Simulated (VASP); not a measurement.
Here is a VASP 6.6.1 calculation.

File POSCAR:

```
SiO2
1.0
    4.7942166900      0.0000000000      0.0000000000
   -2.3971083400      4.1519123900      0.0000000000
    0.0000000000      0.0000000000      5.3284725300
O Si
6 3
Direct
    0.4090000000      0.2950000000      0.7670000000
    0.7050000000      0.1140000000      0.4336700000
    0.8860000000      0.5910000000      0.1003300000
    0.2950000000      0.4090000000      0.2330000000
    0.1140000000      0.7050000000      0.5663300000
    0.5910000000      0.8860000000      0.8996700000
    0.4560000000      0.0000000000      0.6667000000
    0.0000000000      0.4560000000      0.3333700000
    0.5440000000      0.5440000000      0.0000300000
```

INCAR.step1

```
SYSTEM = SiO2
ALGO     = Normal         ! electronic algorithm
EDIFF    = 1E-5           ! SCF threshold, eV
ENCUT    = 660            ! plane-wave cutoff, eV
GGA      = PE             ! functional
GGA_COMPAT= .FALSE.      
ISMEAR   = -1             ! smearing method
LASPH    = .TRUE.         ! aspherical terms in the spheres
LCHARG   = .FALSE.        ! write CHGCAR
LREAL    = .FALSE.        ! projectors in reciprocal space
LWAVE    = .TRUE.         ! write WAVECAR
NBANDS   = 34             ! bands
NELM     = 120            ! most SCF steps
PREC     = Accurate       ! precision mode
SIGMA    = 0.1            ! smearing width, eV
```

The input INCAR.step2:

```
SYSTEM = SiO2
ALGO     = Normal         ! electronic algorithm
EDIFF    = 1E-6           ! SCF threshold, eV
ENCUT    = 660            ! plane-wave cutoff, eV
GGA_COMPAT= .FALSE.      
ISIF     = 2              ! what is computed and relaxed
ISMEAR   = -1             ! smearing method
ISTART   = 1            
LASPH    = .TRUE.         ! aspherical terms in the spheres
LCHARG   = .FALSE.        ! write CHGCAR
LMIXTAU  = .TRUE.       
LREAL    = .FALSE.        ! projectors in reciprocal space
LWAVE    = .FALSE.        ! write WAVECAR
METAGGA  = R2SCAN         ! meta-GGA
NBANDS   = 34             ! bands
NELM     = 120            ! most SCF steps
PREC     = Accurate       ! precision mode
SIGMA    = 0.1            ! smearing width, eV
```

KPOINTS

```
k-points
0
G
  4 4 4
  0 0 0
```

Potentials or basis: VASP PAW PBE potentials, release 64 (O, Si).

Run with:

```console
$ cat potpaw_PBE.64/O/POTCAR potpaw_PBE.64/Si/POTCAR > POTCAR
$ cp INCAR.step1 INCAR
$ mpirun -np 1 vasp_std > vasp.out
$ cp INCAR.step2 INCAR
$ mpirun -np 1 vasp_std > vasp.out
```

Task: What does it give for the largest force?

Result: 0.595 eV/Å.

Task: What does it give for the band gap on the k mesh?

Result: 6.77 eV (least direct gap 6.92 eV).

Task: What does it give for the pressure?

Result: -0.7 GPa.

Forces on the atoms (eV/Å):
```
O    0.296 -0.498 -0.100
O    0.283  0.506 -0.100
O   -0.579 -0.008 -0.099
O   -0.585  0.006  0.106
O    0.298  0.504  0.107
O    0.286 -0.509  0.106
Si  -0.516  0.000 -0.006
Si   0.257 -0.447 -0.008
Si   0.259  0.447 -0.006
```

Caveat: the PAW data sets were made with another functional, which shifts forces and pressure a little. r2SCAN opens gaps a little over a GGA but as a rule still falls short of measured ones.

Cost: the r2SCAN single point behind this (9 atoms in its input) took 13 min of wall time on one MPI rank of virtual AMD Turin. The host was shared, so the time is rough.
